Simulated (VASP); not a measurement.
Wanted: the native input for a VASP 6.6.1 run.

```yaml
Task: single point
Functional: r2SCAN
Potentials_or_basis: VASP PAW PBE potentials, release 64 (Rh_pv)
Cutoff: 520 eV
k_mesh: 22 × 22 × 22
Occupations: gaussian, width 0.15 eV
Spin: no spin polarisation
Dipole_correction: no
Further_INCAR_settings: ALGO = Normal; EDIFF = 1e-06; NBANDS = 14
```

Crystal: Rh.

```
CELL_PARAMETERS angstrom
0.00000 1.90155 1.86352
1.90155 0.00000 1.86352
1.90155 1.90155 0.00000
ATOMIC_POSITIONS crystal
Rh 0.00000 0.00000 0.00000
```

This cell differs from its parent crystal: strain -0.0200 x Voigt [0, 0, 1, 0, 0, 0].

These files were run (other wordings do the same):

POSCAR

```
Rh
1.0
    0.0000000000      1.9015500000      1.8635190000
    1.9015500000      0.0000000000      1.8635190000
    1.9015500000      1.9015500000      0.0000000000
Rh
1
Direct
    0.0000000000      0.0000000000      0.0000000000
```

INCAR.step1

```
SYSTEM = Rh
PREC = Accurate ; ENCUT = 520
ISMEAR = 0 ; SIGMA = 0.15
LREAL = .FALSE. ; LASPH = .TRUE.
NELM = 60 ; NBANDS = 14
GGA = PE ; ALGO = Normal
EDIFF = 1E-4 ; LWAVE = .TRUE.
LCHARG = .FALSE.
```

INCAR.step2

```
SYSTEM = Rh
PREC = Accurate ; ENCUT = 520
EDIFF = 1E-6 ; ISMEAR = 0
SIGMA = 0.15 ; LREAL = .FALSE.
LASPH = .TRUE. ; NELM = 60
ALGO = Normal ; ISIF = 2
LWAVE = .FALSE. ; LCHARG = .FALSE.
METAGGA = R2SCAN ; LMIXTAU = .TRUE.
NBANDS = 14 ; ISTART = 1
```

KPOINTS

```
regular mesh
0
G
  22 22 22
  0 0 0
```

Potentials or basis: VASP PAW PBE potentials, release 64 (Rh_pv).

The run is started by

```bash
$ cat potpaw_PBE.64/Rh_pv/POTCAR > POTCAR
$ cp INCAR.step1 INCAR
$ mpirun -np 1 vasp_std > vasp.out
$ cp INCAR.step2 INCAR
$ mpirun -np 1 vasp_std > vasp.out
```

It gave:

* Pressure: 6.7 GPa
* Band gap on the k mesh: zero (an odd number of electrons rules out a gap without spin polarisation)

Caveat: the cell differs from its parent crystal (strain -0.0200 x Voigt [0, 0, 1, 0, 0, 0]); the stress differs along the axes, from 5 to 10 GPa; the PAW data sets were made with another functional, which shifts forces and pressure a little.

Wall time 3.2 min on 1 thread of Intel(R) Xeon(R) 6975P-C (Granite Rapids), with other jobs on the host, peak memory 0.25 GiB.
